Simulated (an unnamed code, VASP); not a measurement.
**BN in VASP and in the unnamed code**

```
CELL_PARAMETERS angstrom
2.46472 0.00000 0.00000
0.00000 7.43184 0.00000
-1.21812 0.00000 2.18005
ATOMIC_POSITIONS crystal
B 0.79455 0.50000 0.49595
B 0.38732 0.00000 0.77574
N 0.93280 0.50000 0.90582
N 0.88533 0.00000 0.82249
```

Alike in both runs: task relaxation of cell and atoms; functional PBE; k mesh 8 × 4 × 8; occupations gaussian, width 0.1 eV; no spin polarisation.

|  | VASP | unnamed code |
| --- | --- | --- |
| version | VASP 6.6.1 | unnamed code |
| potentials or method | VASP PAW PBE potentials, release 64 (B, N) | scalar-relativistic, plane waves, PAW |
| plane-wave cutoff (eV) | 800 | 420 |
| valence electrons in the cell | 16 | 16 |

|  | VASP | unnamed code | unnamed code less VASP |
| --- | --- | --- | --- |
| gap on the k mesh at the Fermi level, each at its own relaxed structure (eV) | 4.34 | 4.61 | +0.265 |
| relaxed volume (Å³/atom) | 10.86 | 10.72 | -0.140 |
| relaxed length of the cell vector where the two differ most in proportion (Å) | 7.950 | 7.847 | -0.1027 |

How long it took:

- unnamed code: 84 s of wall time on 1 thread of an Intel Xeon at 2.7 GHz, started by `dft run input.yaml --threads 1 --pin off --max-ram 2560MiB --backend cpu --events-out ev --progress --plain --runs-dir out`.

Each run was timed once on a host shared with other jobs, which can slow it. The unnamed code's time covers its whole relaxation, of 16 steps. The unnamed code was a development build.
